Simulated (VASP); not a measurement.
Input of a VASP 6.6.1 run:

The input INCAR:

```
PREC     = Accurate       # precision mode
ENCUT    = 500            # plane-wave cutoff, eV
EDIFF    = 1E-6           # SCF threshold, eV
ISMEAR   = -1             # smearing method
SIGMA    = 0.1            # smearing width, eV
LREAL    = F              # projectors in reciprocal space
LASPH    = T              # aspherical terms in the spheres
NELM     = 200            # most SCF steps
ALGO     = Normal         # electronic algorithm
ISIF     = 2              # what is computed and relaxed
LWAVE    = F              # write WAVECAR
LCHARG   = F              # write CHGCAR
LNONCOLLINEAR= T              # non-collinear magnetism
MAGMOM   = 0 0 0 0 0 0 0 0 0 0 0 0 # initial moments
LORBIT   = 11             # projections on sites
LSORBIT  = T              # spin-orbit coupling
GGA_COMPAT= F            
LORBMOM  = T            
GGA      = PE             # functional
NBANDS   = 50             # bands
```

The input KPOINTS:

```
Automatic mesh
0
Gamma
  10 10 5
```

File POSCAR:

```
CdSe
1.0
    4.3000000000      0.0000000000      0.0000000000
   -2.1500000000      3.7239092363      0.0000000000
    0.0000000000      0.0000000000      7.0200000000
Cd Se
2 2
Direct
    0.6666666667      0.3333333333      0.5000000000
    0.3333333333      0.6666666667      0.0000000000
    0.6666666667      0.3333333333      0.8850000000
    0.3333333333      0.6666666667      0.3850000000
```

Potentials or basis: VASP PAW PBE potentials, release 64 (Cd, Se).

Run with:

```sh
$ cat potpaw_PBE.64/Cd/POTCAR potpaw_PBE.64/Se/POTCAR > POTCAR
$ mpirun -np 1 vasp_ncl > vasp.out
```

**Question.** What does it give for the pressure?

**Answer.** 3.3 GPa.

**Question.** Estimate the largest force.

**Answer.** 0.291 eV/Å.

Moments on the atoms (μB; x, y, z):
```
Cd  0.00 0.00 0.00
Cd  0.00 0.00 0.00
Se  0.00 0.00 0.00
Se  0.00 0.00 0.00
```

Caveat: the cell stands under pressure.

Timing: the PBE single point with spin-orbit coupling behind this (4 atoms in its input) took 12 min of wall time on one MPI rank of virtual AMD Turin. The host was shared with other jobs, which can slow a run.
